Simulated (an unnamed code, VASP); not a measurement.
## Two plane-wave programs on BeZnF4

```xyz
6
Lattice="0.0000 4.0138 4.0138 4.0138 0.0000 4.0138 4.0138 4.0138 0.0000" Properties=species:S:1:pos:R:3 pbc="T T T"
Be    6.0207    6.0207    6.0207
Zn    4.0138    4.0138    4.0138
F     5.1190    5.1190    5.1190
F     2.9086    2.9086    5.1190
F     2.9086    5.1190    2.9086
F     5.1190    2.9086    2.9086
```

Alike in both runs: task single point; functional HSE06; k mesh 4 × 4 × 4; occupations gaussian, width 0.02 eV; no spin polarisation.

```csv
,VASP,unnamed code
version,VASP 6.6.1,unnamed code
potentials or method,"VASP PAW PBE potentials, release 64 (Be, Zn, F)","scalar-relativistic, plane waves, PAW"
plane-wave cutoff (eV),520,420
valence electrons in the cell,42,42
```

|  | VASP | unnamed code | unnamed code less VASP |
| --- | --- | --- | --- |
| gap on the k mesh at the Fermi level (eV) | 8.16 | 8.21 | +0.054 |
| least direct gap on the mesh (eV) | 8.21 | 8.28 | +0.065 |
| pressure (GPa) | -1.1 | -1.4 | -0.29 |
| rms of the force components (eV/Å) | 0.067 | 0.034 | -0.0329 |

Atom by atom the forces differ by 0.033 eV/Å (rms over components). The unnamed code's warnings: stress exchange threshold loose, stress scf threshold loose, xc potential rough in thin density.

Cost of the runs:

|  | VASP | unnamed code |
| --- | --- | --- |
| wall time | not given | 257 s |
| run on | 4 cores (one MPI rank each) | 1 thread |
| processor | Intel Xeon Platinum 8488C (Sapphire Rapids) | Intel Xeon 6975P-C (Granite Rapids) |
| launch command | `mpirun -np 4 vasp_std > vasp.out` | `dft run input.yaml --threads 1 --pin off --max-ram 2560MiB --backend cpu --events-out ev --progress --plain --runs-dir out` |

Each time is that of a single run on a host shared with other jobs, which can slow it. A run may also have computed things that aren't shown. The unnamed code was a development build. These times show the scale of the cost.
